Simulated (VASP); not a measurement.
# BeZnSe (P1) in VASP: relaxation of cell and atoms with PBE

Aim: the relaxation of cell and atoms of BeZnSe with PBE.

All numbers are computed with VASP 6.6.1; they aren't measurements. Logs are shortened: lines on timing, memory, paths and dates and some standing lists are left out, and cuts for length are marked.

### 1 The cell of the first run

The typed cell holds 12 atoms: a = 3.539 Å, b = 6.959 Å, c = 10.498 Å, α = 90.22°, β = 88.64°, γ = 90.29°.

### 2 Relaxation of cell and atoms, PBE

Input file INCAR:

```
SYSTEM = BeZnSe
  PREC = Accurate
  ENCUT = 600
  EDIFF = 1E-7
  ISMEAR = 0
  SIGMA = 0.2
  LREAL = .False.
  LASPH = .True.
  NELM = 120
  ALGO = Normal
  ISIF = 3
  LWAVE = .False.
  LCHARG = .False.
  GGA = PE
  IBRION = 2
  NSW = 80
  EDIFFG = -0.025
  GGA_COMPAT = .False.
  NELMIN = 4
```

Input file KPOINTS:

```
Automatic mesh
0
Gamma
  6 4 2
  0 0 0
```

Input file POSCAR:

```
BeZnSe
1.0
    0.0089158622     -3.5387674857     -0.0421901864
   -6.9592352596      0.0178317245      0.0137327694
    0.0200613862     -0.1232662695    -10.4974519305
Be Zn Se
4 4 4
Direct
    0.4957317904      0.7508427540     -0.0001670318
    0.5151734917      0.2446030996      0.0050833561
    0.0068900968     -0.0063673701      0.0029632803
    0.0026229085      0.5079875678      0.0025600071
    0.5084182823      0.7500017618      0.4919792765
    0.4983108083      0.2572456466      0.4973491882
   -0.0001894947     -0.0115553777      0.5077910181
    0.0026632702      0.5070576446      0.4992304383
   -0.0139873251      0.7468200719      0.1319870076
   -0.0134802275      0.2604471673      0.1307115949
    0.5014496324      0.0078530985      0.8694874581
    0.4963967668      0.4850639358      0.8610244068
```

Potentials or basis: VASP PAW PBE potentials, release 64 (Be, Zn, Se).

The run is started by

```bash
> cat potpaw_PBE.64/Be/POTCAR potpaw_PBE.64/Zn/POTCAR potpaw_PBE.64/Se/POTCAR > POTCAR
> mpirun -np 1 vasp_std > vasp.out
```

OUTCAR:

```text
SYSTEM = BeZnSe
   PREC = Accurate
   ENCUT = 600
   EDIFF = 1E-7
   ISMEAR = 0
   LREAL = .False.
   LASPH = .True.
   NELM = 120
   ISIF = 3
   GGA = PE
   IBRION = 2
   NSW = 80
   EDIFFG = -0.025
   NELMIN = 4

 ion  position               nearest neighbor table
   1  0.496  0.751  1.000-   9 2.25   9 2.25  11 2.26  12 2.35
   2  0.515  0.245  0.005-  10 2.15  11 2.17  12 2.26  10 2.27
   3  0.007  0.994  0.003-   9 2.19  11 2.22  10 2.29  11 2.30
   4  0.003  0.508  0.003-   9 2.14  10 2.19  12 2.27  12 2.36
   5  0.508  0.750  0.492-   7 2.41   8 2.44   8 2.46   7 2.46
   6  0.498  0.257  0.497-   8 2.48   8 2.49   7 2.57   7 2.59
   7  1.000  0.988  0.508-   5 2.41   5 2.46   6 2.57   6 2.59
   8  0.003  0.507  0.499-   5 2.44   5 2.46   6 2.48   6 2.49
   9  0.986  0.747  0.132-   4 2.14   3 2.19   1 2.25   1 2.25
  10  0.987  0.260  0.131-   2 2.15   4 2.19   2 2.27   3 2.29
  11  0.501  0.008  0.869-   2 2.17   3 2.22   1 2.26   3 2.30
  12  0.496  0.485  0.861-   2 2.26   4 2.27   1 2.35   4 2.36

  LATTYP: Found a triclinic cell.
 ALAT       =     3.5390302093
 B/A-ratio  =     2.9664044045
 C/A-ratio  =     1.9664346566
 COS(alpha) =     0.0039141783
 COS(beta)  =     0.0051049140
 COS(gamma) =     0.0236661600

  Lattice vectors:

 A1 = (   0.0089158622,  -3.5387674857,  -0.0421901864)
 A2 = (   0.0200613862,  -0.1232662695, -10.4974519305)
 A3 = (   6.9592352596,  -0.0178317245,  -0.0137327694)

Analysis of symmetry for initial positions (statically):
=====================================================================
 Subroutine PRICEL returns:
 Original cell was already a primitive cell.

 Routine SETGRP: Setting up the symmetry group for a
 triclinic supercell.

 Subroutine GETGRP returns: Found  1 space group operations
 (whereof  1 operations were pure point group operations)
 out of a pool of  2 trial point group operations.

The static configuration has the point symmetry C_1 .

Analysis of symmetry for dynamics (positions and initial velocities):
=====================================================================
 Subroutine PRICEL returns:
 Original cell was already a primitive cell.

 Routine SETGRP: Setting up the symmetry group for a
 triclinic supercell.

 Subroutine GETGRP returns: Found  1 space group operations
 (whereof  1 operations were pure point group operations)
 out of a pool of  2 trial point group operations.

The dynamic configuration has the point symmetry C_1 .

 Subroutine INISYM returns: Found  1 space group operations
 (whereof  1 operations are pure point group operations),
 and found     1 'primitive' translations

----------------------------------------------------------------------------------------

                                     Primitive cell

  volume of cell :     258.4832

  direct lattice vectors                    reciprocal lattice vectors
     0.008915862 -3.538767486 -0.042190186    -0.000717629 -0.282625621  0.003317358
    -6.959235260  0.017831724  0.013732769    -0.143695402 -0.000358814 -0.000270399
     0.020061386 -0.123266269-10.497451931    -0.000185098  0.001135428 -0.095274899

  length of vectors
     3.539030209  6.959271654 10.498194800     0.282646000  0.143696105  0.095281844

  position of ions in fractional coordinates (direct lattice)
     0.495731790  0.750842754  0.999832968
     0.515173492  0.244603100  0.005083356
     0.006890097  0.993632630  0.002963280
     0.002622909  0.507987568  0.002560007
     0.508418282  0.750001762  0.491979276
     0.498310808  0.257245647  0.497349188
     0.999810505  0.988444622  0.507791018
     0.002663270  0.507057645  0.499230438
     0.986012675  0.746820072  0.131987008
     0.986519773  0.260447167  0.130711595
     0.501449632  0.007853099  0.869487458
     0.496396767  0.485063936  0.861024407

  ion indices of the primitive-cell ions
   primitive index   ion index
                 1           1
                 2           2
                 3           3
                 4           4
                 5           5
                 6           6
                 7           7
                 8           8
                 9           9
                10          10
                11          11
                12          12

----------------------------------------------------------------------------------------

 KPOINTS: Automatic mesh

Automatic generation of k-mesh.
 Grid dimensions read from file:
 generate k-points for:    6    4    2

 Generating k-lattice:

  Cartesian coordinates                     Fractional coordinates (reciprocal lattice)
    -0.000119605 -0.047104270  0.000552893     0.166666667 -0.000000000  0.000000000
    -0.035923851 -0.000089704 -0.000067600    -0.000000000  0.250000000  0.000000000
    -0.000092549  0.000567714 -0.047637450     0.000000000  0.000000000  0.500000000

  Length of vectors
     0.047107667  0.035924026  0.047640922

  Shift w.r.t. Gamma in fractional coordinates (k-lattice)
     0.000000000  0.000000000  0.000000000

 Subroutine IBZKPT returns following result:
 ===========================================

 Found     28 irreducible k-points:

 Following reciprocal coordinates:
            Coordinates               Weight
  0.000000  0.000000  0.000000      1.000000
  0.166667  0.000000 -0.000000      2.000000
  0.333333 -0.000000 -0.000000      2.000000
  0.500000  0.000000 -0.000000      1.000000
  0.000000  0.250000  0.000000      2.000000
  0.166667  0.250000  0.000000      2.000000
[... 16 lines left out ...]
 -0.333333  0.250000  0.500000      2.000000
 -0.166667  0.250000  0.500000      2.000000
 [... further k-points ...]
   k-points           NKPTS =     28   k-points in BZ     NKDIM =     28   number of bands    NBANDS=     48
   number of dos      NEDOS =    301   number of ions     NIONS =     12
   total plane-waves  NPLWV = 131712
   dimension x,y,z NGX =    28 NGY =   56 NGZ =   84
   dimension x,y,z NGXF=    56 NGYF=  112 NGZF=  168
   ions per type =               4   4   4
   NGX,Y,Z   is equivalent  to a cutoff of  13.15, 13.38, 13.30 a.u.
   NGXF,Y,Z  is equivalent  to a cutoff of  26.31, 26.76, 26.60 a.u.
 SYSTEM =  BeZnSe
   PREC   = accura    normal or accurate (medium, high low for compatibility)
   ISTART =      0    job   : 0-new  1-cont  2-samecut
   ICHARG =      2    charge: 1-file 2-atom 10-const
   ISPIN  =      1    spin polarized calculation?
   LNONCOLLINEAR =      F non collinear calculations
   LSORBIT =      F    spin-orbit coupling
   LASPH  =      T    aspherical Exc in radial PAW
   ENCUT  =  600.0 eV  44.10 Ry    6.64 a.u.   7.07 13.90 20.97*2*pi/ulx,y,z
   NELM   =    120;   NELMIN=  4; NELMDL= -5     # of ELM steps
   EDIFF  = 0.1E-06   stopping-criterion for ELM
   LREAL  =      F    real-space projection
   EDIFFG = -.3E-01   stopping-criterion for IOM
   NSW    =     80    number of steps for IOM
   IBRION =      2    ionic relax: 0-MD 1-quasi-New 2-CG
   NFREE  =      1    steps in history (QN), initial steepest desc. (CG)
   ISIF   =      3    stress and relaxation
   ISYM   =      2    0-nonsym 1-usesym 2-fastsym
   POTIM  = 0.5000    time-step for ionic-motion
   TEBEG  =    0.0;   TEEND  =   0.0 temperature during run
   PSTRESS=    0.0 pullay stress
   NELECT =      80.0000    total number of electrons
   NUPDOWN=      -1.0000    fix difference up-down
   EMIN   =  10.00;   EMAX   =-10.00  energy-range for DOS
   EFERMI =   0.00;   METHOD = LEGACY
   ISMEAR =     0;   SIGMA  =   0.20  broadening in eV -4-tet -1-fermi 0-gaus
   EFERMI_NEDOS =   21; number of points for ismear=-14 and -15
   IALGO  =     38    algorithm
   IMIX   =      4    mixing-type and parameters
     AMIX     =   0.40;   BMIX     =  1.00
     AMIX_MAG =   1.60;   BMIX_MAG =  1.00
  volume/ion in A,a.u.               =      21.54       145.36
  Fermi-wavevector in a.u.,A,eV,Ry     =   1.107373  2.092632 16.684495  1.226276
  Thomas-Fermi vector in A             =   2.243887
   LORBIT       =      0    0 simple, 1 ext, 2 COOP (PROOUT), +10 PAW based schemes
   GGA     = PE    functional components
   LHFCALC =     F    Hartree Fock is set to
   AEXX    =    0.0000 exact exchange contribution
   IVDW    =     0    specifies the selected vdW correction
   LEPSILON=     F    determine dielectric tensor
   LRPA    =     F    only Hartree local field effects (RPA)
 conjugate gradient relaxation of ions
 non-spin polarized calculation
 Gauss-broadening in eV      SIGMA  =   0.20
  energy-cutoff  :      600.00
  volume of cell :      258.48
 maximum number of plane-waves:      8678
   NGX = 15   NGY = 27   NGZ = 41

--------------------------------------- Ionic step        1  -------------------------------------------

 number of electron      80.0000008 magnetization

 Free energy of the ion-electron system (eV)
  ---------------------------------------------------
  ext. energy  EPLUGINS =         0.00000000
  ---------------------------------------------------
  free energy    TOTEN  =       -36.46092119 eV

  energy without entropy =      -36.40310843  energy(sigma->0) =      -36.43201481

------------------------ aborting loop because EDIFF is reached ----------------------------------------

  FORCE on cell =-STRESS in cart. coord.  units (eV):
  Direction    XX          YY          ZZ          XY          YZ          ZX
  --------------------------------------------------------------------------------------
  -------------------------------------------------------------------------------------
  Total        7.6466091      4.5273555      0.5403353      0.0919776     -0.0818765     -0.2614651
  in kB       47.3966040     28.0622791      3.3492048      0.5701121     -0.5075020     -1.6206604
  external PRESSURE =      26.2693626 kB  Pullay stress =       0.0000000 kB
[... 119 lines left out ...]
  FREE ENERGIE OF THE ION-ELECTRON SYSTEM (eV)
  ---------------------------------------------------
  free  energy   TOTEN  =       -36.8527347701 eV

  energy  without entropy=      -36.7896260503  energy(sigma->0) =      -36.82118041

[... ionic steps 4 to 11 ...]

--------------------------------------- Ionic step       12  -------------------------------------------

 number of electron      79.9999973 magnetization

------------------------ aborting loop because EDIFF is reached ----------------------------------------
[... 87 lines left out ...]
--------------------------------------- Ionic step       14  -------------------------------------------

 number of electron      79.9999957 magnetization

 Free energy of the ion-electron system (eV)
  ---------------------------------------------------
  ext. energy  EPLUGINS =         0.00000000
  ---------------------------------------------------
  free energy    TOTEN  =       -36.95012077 eV

  energy without entropy =      -36.89971479  energy(sigma->0) =      -36.92491778

 E-fermi :   2.4050     XC(G=0):  -8.3111

 val. band max:        2.3944924031   @ k =  -0.1667   0.2500   0.5000
 cond. band min:       2.4151287970   @ k =   0.1667   0.0000  -0.0000
 fundamental gap:      0.0206363939
 Fermi energy:         2.4050349925

 k-point     1 :       0.0000    0.0000    0.0000
  band No.  band energies     occupation
      1     -13.3476      2.00000
      2     -12.2848      2.00000
      3     -12.2809      2.00000
      4     -12.1054      2.00000
      5      -5.7851      2.00000
      6      -5.5630      2.00000
[... 1213 lines left out ...]
     47       5.5141      0.00000
     48       5.5624      0.00000

 [... further k-points ...]

------------------------ aborting loop because EDIFF is reached ----------------------------------------

  FORCE on cell =-STRESS in cart. coord.  units (eV):
  Direction    XX          YY          ZZ          XY          YZ          ZX
  --------------------------------------------------------------------------------------
  -------------------------------------------------------------------------------------
  Total       -0.0051318      0.0043901      0.1275617     -0.0190792     -0.0145606     -0.0123630
  in kB       -0.0298571      0.0255419      0.7421587     -0.1110033     -0.0847142     -0.0719284
  external PRESSURE =       0.2459478 kB  Pullay stress =       0.0000000 kB
[... 27 lines left out ...]
  FREE ENERGIE OF THE ION-ELECTRON SYSTEM (eV)
  ---------------------------------------------------
  free  energy   TOTEN  =       -36.9501207684 eV

  energy  without entropy=      -36.8997147915  energy(sigma->0) =      -36.92491778

 reached required accuracy - stopping structural energy minimisation
```

Run time: 2 h. Hardware: 1 thread of Intel Xeon 8259CL, shared host; peak memory 0.63 GiB.

Results:

| Property | Result |
| --- | --- |
| Free energy | -36.9501 eV |
| Relaxed volume | 22.95 Å³/atom |
| Relaxed cell | a = 3.595 Å, b = 7.319 Å, c = 10.470 Å, α = 90.71°, β = 88.84°, γ = 89.94° |
| Space group after relaxing (to 0.1 Å) | P-1 (No. 2) |
| Energy gained by relaxing | 40.8 meV/atom |
| Ionic steps | 14 |
| Pressure after relaxing | 0.0 GPa |
| Largest force after relaxing | 0.018 eV/Å |
| Band gap on the k mesh | zero (bands 40 and 41 overlap by 0.99 eV) |

Forces on the atoms (eV/Å):
```
Be   0.010  0.007 -0.003
Be  -0.001 -0.002  0.008
Be  -0.016  0.007  0.005
Be   0.006  0.011  0.011
Zn   0.006 -0.009  0.005
Zn  -0.004  0.003 -0.013
Zn   0.005  0.001 -0.008
Zn  -0.008  0.002  0.012
Se   0.004  0.000 -0.005
Se   0.001 -0.003 -0.010
Se  -0.006 -0.009  0.002
Se   0.004 -0.008 -0.004
```

The path:
| step | energy change (eV) | largest force (eV/Å) | pressure (GPa) | volume (Å³) |
| --- | --- | --- | --- | --- |
| 1 | 0.0000 | 1.3684 | 2.63 | 258.48 |
| 2 | -0.3806 | 0.6215 | -0.10 | 271.87 |
| 3 | -0.3918 | 0.8053 | -0.59 | 274.86 |
| 4 | -0.4629 | 0.2485 | 0.00 | 273.80 |
| 5 | -0.4669 | 0.2294 | 0.18 | 273.48 |
| 6 | -0.4761 | 0.1306 | -0.02 | 274.50 |
| 7 | -0.4777 | 0.1359 | -0.15 | 275.13 |
| 8 | -0.4822 | 0.0696 | -0.05 | 274.55 |
| 9 | -0.4835 | 0.1009 | 0.04 | 274.07 |
| 10 | -0.4856 | 0.0466 | 0.03 | 274.14 |
| 11 | -0.4859 | 0.0635 | 0.03 | 274.18 |
| 12 | -0.4872 | 0.0458 | 0.02 | 274.51 |
| 13 | -0.4884 | 0.0382 | -0.01 | 275.25 |
| 14 | -0.4892 | 0.0181 | 0.02 | 275.38 |

Final structure:
```cif
data_structure
_symmetry_space_group_name_H-M 'P 1'
_symmetry_Int_Tables_number 1
_cell_length_a 3.5947
_cell_length_b 7.3192
_cell_length_c 10.4696
_cell_angle_alpha 90.710
_cell_angle_beta 88.841
_cell_angle_gamma 89.944
_cell_volume 275.38
loop_
_atom_site_label
_atom_site_type_symbol
_atom_site_fract_x
_atom_site_fract_y
_atom_site_fract_z
_atom_site_occupancy
Be1 Be 0.49931 0.74986 0.99971 1
Be2 Be 0.49842 0.24959 0.99970 1
Be3 Be 0.99870 0.99924 0.00102 1
Be4 Be 0.99915 0.49984 0.00126 1
Zn1 Zn 0.50225 0.75080 0.49568 1
Zn2 Zn 0.50275 0.25085 0.50348 1
Zn3 Zn 0.00219 0.00096 0.50426 1
Zn4 Zn 0.00299 0.50025 0.49335 1
Se1 Se 0.99139 0.75206 0.13014 1
Se2 Se 0.99062 0.25182 0.12990 1
Se3 Se 0.50592 0.99722 0.87067 1
Se4 Se 0.50631 0.49752 0.87084 1
```
